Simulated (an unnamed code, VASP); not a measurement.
# Two plane-wave programs on GdO

```
CELL_PARAMETERS angstrom
0.00000 2.70000 2.70000
2.70000 0.00000 2.70000
2.70000 2.70000 0.00000
ATOMIC_POSITIONS crystal
Gd 0.00000 0.00000 0.00000
O 0.75000 0.75000 0.75000
```

Alike in both runs: task single point; functional PBE-based global hybrid with a share of 0.1 of exact exchange; k mesh 5 × 5 × 5; occupations fermi-dirac, width 0.05 eV; collinear spin.

|  | VASP | unnamed code |
| --- | --- | --- |
| version | VASP 6.6.1 | unnamed code |
| potentials or method | VASP PAW PBE potentials, release 64 (Gd, O) | unnamed-code PAW |
| plane-wave cutoff (eV) | 520 | 420 |
| valence electrons in the cell | 24 | 24 |

|  | VASP | unnamed code | unnamed code less VASP |
| --- | --- | --- | --- |
| gap on the k mesh at the Fermi level (eV) | none | none | - |
| pressure (GPa) | -1.3 | -1.4 | -0.08 |
| net moment per atom (μB) | 3.93 | 3.99 | +0.056 |
| size of the moment on the site where the two differ most (μB) | 0.01 | 0.04 | +0.033 |

VASP's potentials were made for PBE, not for PBE-based global hybrid. Site moments also hang on the region over which each program counts them. A gap of «none» marks a metal or a gap that the smearing closes. With one functional, cell and mesh, what is left measures potentials, basis and numerics.

The k mesh is coarse, so the values compare programs but aren't converged. Neither program's run includes spin-orbit coupling. Noted on the unnamed code's run: the magnetic or orbital state may not be the lowest.

Time and hardware:

|  | VASP | unnamed code |
| --- | --- | --- |
| wall time | not given | 39 s |
| run on | 4 cores (one MPI rank each) | 2 threads |
| processor | virtual AMD Turin | Intel Xeon Platinum 8375C (Ice Lake) |
| launch command | `mpirun -np 4 vasp_std > vasp.out` | `dft run input.yaml --threads 2 --pin off --max-ram 5632MiB --backend cpu --events-out ev --progress --plain --runs-dir out` |

Each run was timed once on a shared host, so it is rough. A run may also have computed things that aren't shown. The unnamed code was a development build. These times show the scale of the cost.
